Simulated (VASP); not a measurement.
**BP: single point with PBE**

BP:

```
B P
1.0
     0.00000    2.26832    2.26832
     2.26832    0.00000    2.26832
     2.26832    2.26832    0.00000
B P
1 1
Cartesian
  0.0000 0.0000 0.0000
  1.1342 1.1342 1.1342
```

```
Program                : VASP 6.6.1
Task                   : single point
Functional             : PBE
Potentials or basis    : VASP PAW PBE potentials, release 64 (B, P)
Cutoff                 : 520 eV
k mesh                 : 14 × 14 × 14
Occupations            : gaussian, width 0.01 eV
Spin                   : no spin polarisation
Dipole correction      : no
Further INCAR settings : ALGO = Normal; EDIFF = 1e-07; NBANDS = 11
```

| Quantity | Value |
| --- | --- |
| Pressure | 1.0 GPa |
| Band gap on the k mesh | 1.24 eV, indirect (least direct gap 3.40 eV) |

Levels at points of the mesh, in eV from the valence-band top:
```
           k point  band 1  band 2  band 3  band 4  band 5  band 6  band 7  band 8
(0.00, 0.00, 0.00)  -15.47    0.00    0.00    0.00    3.40    3.40    3.40    7.39
(0.50, 0.00, 0.00)  -12.14   -9.04   -1.76   -1.76    3.79    4.71    4.71   10.13
(0.50, 0.50, 0.00)  -10.61   -8.59   -4.12   -4.12    1.33    1.66   12.13   12.13
```

Wall time 15 s on 1 thread of Intel Xeon 8259CL, with other jobs on the host, peak memory 0.15 GiB.

A k mesh can miss the band edges. A hybrid or GW would open this gap; PBE tends to underestimate it.
